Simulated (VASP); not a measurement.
Wanted: the native input for a VASP 6.6.1 run.

| Property | Result |
| --- | --- |
| Task | single point |
| Functional | PBEsol |
| Potentials or basis | VASP PAW PBE potentials, release 64 (Al, O) |
| Cutoff | 600 eV |
| k mesh | 12 × 12 × 12 |
| Occupations | gaussian, width 0.0941 eV |
| Spin | no spin polarisation |
| Dipole correction | no |
| Further INCAR settings | ALGO = Normal; EDIFF = 1e-06; NBANDS = 12 |

The structure of AlO lies in POSCAR:

```
AlO
1.0
    2.8114940000      0.0000000000      0.0000000000
    0.0000000000      2.8114940000      0.0000000000
    0.0000000000      0.0000000000      2.8114940000
Al O
1 1
Direct
    0.5000000000      0.5000000000      0.5000000000
    0.0000000000      0.0000000000      0.0000000000
```

One way to write it, as run:

INCAR

```
PREC     = Accurate       # precision mode
ENCUT    = 600            # plane-wave cutoff, eV
EDIFF    = 1E-6           # SCF threshold, eV
ISMEAR   = 0              # smearing method
SIGMA    = 0.0941         # smearing width, eV
LREAL    = False          # projectors in reciprocal space
LASPH    = True           # aspherical terms in the spheres
NELM     = 120            # most SCF steps
ALGO     = Normal         # electronic algorithm
ISIF     = 2              # what is computed and relaxed
LWAVE    = False          # write WAVECAR
LCHARG   = True           # write CHGCAR
GGA      = PS             # functional
LELF     = True           # ELF
LVHAR    = True         
NBANDS   = 12             # bands
GGA_COMPAT= False
```

KPOINTS

```
regular mesh
0
Gamma
  12 12 12
```

Potentials or basis: VASP PAW PBE potentials, release 64 (Al, O).

Run with:

```console
$ cat potpaw_PBE.64/Al/POTCAR potpaw_PBE.64/O/POTCAR > POTCAR
$ mpirun -np 1 vasp_std > vasp.out
```

It gave:

| Quantity | Value |
| --- | --- |
| Pressure | -9.8 GPa |
| Band gap on the k mesh | zero (an odd number of electrons rules out a gap without spin polarisation) |

Caveat: the cell stands under tension; the PAW data sets were made with another functional, which shifts forces and pressure a little; an odd number of electrons without spin polarisation forces a metal; a magnetic or distorted state may lie lower.

Wall time 13 s on 1 thread of Intel Xeon 8259CL, on a shared host, peak memory 0.15 GiB.
